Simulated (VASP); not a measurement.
A run of VASP 6.6.1 is set up as follows.

The input INCAR:

```
PREC = Accurate
ENCUT = 600
EDIFF = 1E-6
ISMEAR = 0
SIGMA = 0.02
LREAL = False
LASPH = True
NELM = 120
ALGO = Normal
ISIF = 2
LWAVE = False
LCHARG = True
GGA = PE
LELF = True
LVHAR = True
NBANDS = 27
GGA_COMPAT = False
```

File KPOINTS:

```
regular mesh
0
Gamma
  6 6 6
```

Contents of POSCAR:

```
BaHfO3
1.0
    4.2066186492      0.0000000000      0.0000000000
    0.0000000000      4.2066186492      0.0000000000
    0.0000000000      0.0000000000      4.2066186492
Ba Hf O
1 1 3
Direct
    0.0000000000      0.0000000000      0.0000000000
    0.5000000000      0.5000000000      0.5000000000
    0.5000000000      0.5000000000      0.0000000000
    0.0000000000      0.5000000000      0.5000000000
    0.5000000000      0.0000000000      0.5000000000
```

Potentials or basis: VASP PAW PBE potentials, release 64 (Ba_sv, Hf_pv, O).

Command:

```sh
$ cat potpaw_PBE.64/Ba_sv/POTCAR potpaw_PBE.64/Hf_pv/POTCAR potpaw_PBE.64/O/POTCAR > POTCAR
$ mpirun -np 1 vasp_std > vasp.out
```

Problem. Predict the pressure.

Solution. -0.8 GPa.

Problem. Predict the band gap on the k mesh.

Solution. 3.54 eV (least direct gap 3.78 eV).

Caveat: spin-orbit coupling is left out, which moves the levels of the heavy elements. A k mesh can miss the band edges.

The PBE single point behind this (5 atoms in its input) took 41 s (wall time) on one MPI rank of Intel Xeon (Emerald Rapids). The host was shared with other jobs, which can slow a run.
